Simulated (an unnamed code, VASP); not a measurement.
Two plane-wave programs on AlFe

```xyz
2
Lattice="2.8744 0.0000 0.0000 0.0000 2.8744 0.0000 0.0000 0.0000 2.8744" Properties=species:S:1:pos:R:3 pbc="T T T"
Al    0.0000    0.0000    0.0000
Fe    1.4372    1.4372    1.4372
```

Alike in both runs: functional PBE; k mesh 6 × 6 × 6; occupations gaussian, width 0.1 eV; collinear spin.

The unnamed code relaxed the structure, and its values are those at the end. VASP's run is a single point on that final structure, the one shown.

|  | VASP | unnamed code |
| --- | --- | --- |
| version | VASP 6.6.1 | unnamed code |
| potentials or method | VASP PAW PBE potentials, release 64 (Al, Fe) | scalar-relativistic, plane waves, PAW |
| plane-wave cutoff (eV) | 520 | 420 |
| valence electrons in the cell | 11 | 19 |

```csv
,VASP,unnamed code,unnamed code less VASP
gap on the k mesh at the Fermi level (eV),none,none,-
pressure (GPa),0.1,0.1,+0.01
net moment per atom (μB),0.36,0.37,+0.003
size of the moment on the site where the two differ most (μB),0.76,0.75,-0.002
```

Site moments also hang on the region over which each program counts them. A gap of «none» marks a metal or a gap that the smearing closes. VASP's potentials hold 11 valence electrons a cell and the unnamed code's 19, so a difference there can come from the potentials and not from the codes.

The k mesh is coarse, so the values compare programs but aren't converged.

Time and hardware:

|  | unnamed code | VASP |
| --- | --- | --- |
| wall time | 5.4 s | not given |
| run on | 1 thread | 1 core |
| processor | Arm Neoverse V1 | Intel Xeon Platinum 8488C (Sapphire Rapids) |
| launch command | `dft run input.yaml --threads 1 --pin off --max-ram 2560MiB --backend cpu --events-out ev --progress --plain --runs-dir out` | `mpirun -np 1 vasp_std > vasp.out` |

Each run was timed once on a shared host, so it is rough. The unnamed code's time covers its whole relaxation, of 4 steps. The unnamed code was a development build. These times show the scale of the cost.
